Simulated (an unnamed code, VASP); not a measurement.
## One calculation of Mg, two programs

INCAR

```
  PREC = Accurate
  ENCUT = 840
  EDIFF = 1E-7
  ISMEAR = 0
  SIGMA = 0.1
  LREAL = F
  LASPH = T
  NELM = 120
  ALGO = Normal
  ISIF = 3
  LWAVE = F
  LCHARG = F
  GGA = PE
  IBRION = 2
  NSW = 90
  EDIFFG = -0.04
  GGA_COMPAT = F
  NELMIN = 4
```

The input KPOINTS:

```
Automatic mesh
0
Gamma
  6 6 6
```

The input POSCAR:

```
Mg
1.0
   -2.6412619500      2.6412619500      2.6412619500
    2.6412619500     -2.6412619500      2.6412619500
    2.6412619500      2.6412619500     -2.6412619500
Mg
3
Direct
    0.0000000000      0.5000000000      0.5000000000
    0.5000000000      0.0000000000      0.5000000000
    0.5000000000      0.5000000000      0.0000000000
```

Input for the unnamed code:

```yaml
crystal:
  lattice:
    - [-2.64126195, 2.64126195, 2.64126195]
    - [2.64126195, -2.64126195, 2.64126195]
    - [2.64126195, 2.64126195, -2.64126195]
  atoms:
    - { symbol: Mg, position: [0.0, 0.5, 0.5] }
    - { symbol: Mg, position: [0.5, 0.0, 0.5] }
    - { symbol: Mg, position: [0.5, 0.5, 0.0] }
basis:
  ecutwfc: 420
kpoints:
  mp_grid: { grid: [6, 6, 6] }
hamiltonian:
  xc: pbe
scf:
  occupations: { method: gaussian, width: 0.1 }
  lower_state_search: "off"
output:
  forces: true
  stress: true
  eigenvalues: true
relax:
  adjacent_minimum: "off"
  f_tol: 0.04
  max_steps: 70
  cell: { stress_tol: 0.4 }
```

Alike in both runs: task relaxation of cell and atoms; functional PBE; k mesh 6 × 6 × 6; occupations gaussian, width 0.1 eV; no spin polarisation.

|  | VASP | unnamed code |
| --- | --- | --- |
| version | VASP 6.6.1 | unnamed code |
| potentials or method | VASP PAW PBE potentials, release 64 (Mg_sv) | scalar-relativistic, plane waves, PAW |
| plane-wave cutoff (eV) | 840 | 420 |
| valence electrons in the cell | 30 | 30 |

The unnamed code gave:

```
gap on the k mesh at the Fermi level, each at its own relaxed structure (eV)  : none
relaxed volume (Å³/atom)                                                      : 31.55
relaxed length of the cell vector where the two differ most in proportion (Å) : 4.973
```

Q: Which values does VASP return?

A: gap on the k mesh at the Fermi level, each at its own relaxed structure (eV): none; relaxed volume (Å³/atom): 30.87; relaxed length of the cell vector where the two differ most in proportion (Å): 4.937.

A gap of «none» marks a metal or a gap that the smearing closes.

Noted on VASP's run: the volume moved by over 15 %.

Cost of the runs:

- unnamed code: 5.3 s of wall time on 1 thread of an Arm Neoverse V2, started by `dft run input.yaml --threads 1 --pin off --max-ram 2048MiB --backend cpu --events-out ev --progress --plain --runs-dir out`.

Each run was timed once on a host shared with other jobs, which can slow it. The unnamed code's time covers its whole relaxation, of 5 steps. The unnamed code was a development build. These times show the scale of the cost.
